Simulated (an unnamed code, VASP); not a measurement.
**One calculation of Ga, two programs**

File INCAR:

```
PREC     = Accurate       # precision mode
ENCUT    = 520            # plane-wave cutoff, eV
EDIFF    = 1E-7           # SCF threshold, eV
ISMEAR   = -1             # smearing method
SIGMA    = 0.01           # smearing width, eV
LREAL    = F              # projectors in reciprocal space
LASPH    = T              # aspherical terms in the spheres
NELM     = 150            # most SCF steps
ALGO     = Normal         # electronic algorithm
ISIF     = 2              # what is computed and relaxed
LWAVE    = F              # write WAVECAR
LCHARG   = T              # write CHGCAR
ISPIN    = 2              # spin polarisation
MAGMOM   = 1              # initial moments
LORBIT   = 11             # projections on sites
GGA      = CA             # functional
LELF     = T              # ELF
LVHAR    = T            
ISYM     = 0            
NBANDS   = 16             # bands
```

KPOINTS

```
Automatic mesh
0
Gamma
  1 1 1
```

POSCAR

```
Ga
1.0
   14.0000000000      0.0000000000      0.0000000000
    0.0000000000     14.4000000000      0.0000000000
    0.0000000000      0.0000000000     14.8000000000
Ga
1
Direct
    0.5000000000      0.5000000000      0.5000000000
```

Input for the unnamed code:

```yaml
crystal:
  lattice:
    - [14.0, 0.0, 0.0]
    - [0.0, 14.4, 0.0]
    - [0.0, 0.0, 14.8]
  atoms:
    - { symbol: Ga, position: [0.5, 0.5, 0.5], spin: 1.0 }
  symmetry: { detect: false, time_reversal: true }
hamiltonian:
  xc: lda
  pseudopotentials:
    kind: paw
    paw:
      Ga: "pseudopotentials/Ga.paw"
basis:
  ecutwfc: 420
  fft_grid_basis: typed
kpoints:
  mp_grid: { grid: [1, 1, 1], shift: [0, 0, 0] }
magnetization:
  spin_polarized: true
scf:
  occupations: { method: fermi_dirac, width: 0.01 }
```

Alike in both runs: task single point; functional LDA; k mesh 1 × 1 × 1; occupations fermi-dirac, width 0.01 eV; collinear spin.

```csv
,VASP,unnamed code
version,VASP 6.6.1,unnamed code
potentials or method,"VASP PAW LDA potentials, release 64 (Ga_d), cutoff 520 eV","plane waves (420 eV) with PAW, scalar-relativistic"
valence electrons in the cell,13,13
```

The unnamed code gave:

* net moment per atom (μB): 1.00
* size of the moment on the site where the two differ most (μB): 1.00

Task: What did VASP give for the same quantities?

Result: net moment per atom (μB): 1.00; size of the moment on the site where the two differ most (μB): 0.29.

The unnamed code warns that its potentials were made for another functional, while VASP's fit it. LDA's correlation is that of Perdew and Zunger in VASP and of Perdew and Wang (1992) in the unnamed code. Site moments also hang on the region over which each program counts them. The unnamed code's warnings: negative dielectric reading, open shared shell at semilocal close, stability check not made.

How long it took:

- unnamed code: 48 s of wall time on 4 threads of an Arm Neoverse V1, started by `dft run input.yaml --threads 4 --pin off --max-ram 8192MiB --backend cpu --events-out ev --progress --plain --runs-dir out`.

Each time is that of a single run on a host shared with other jobs, which can slow it. A time includes anything else that the run computed. The unnamed code was a development build. These times show the scale of the cost.
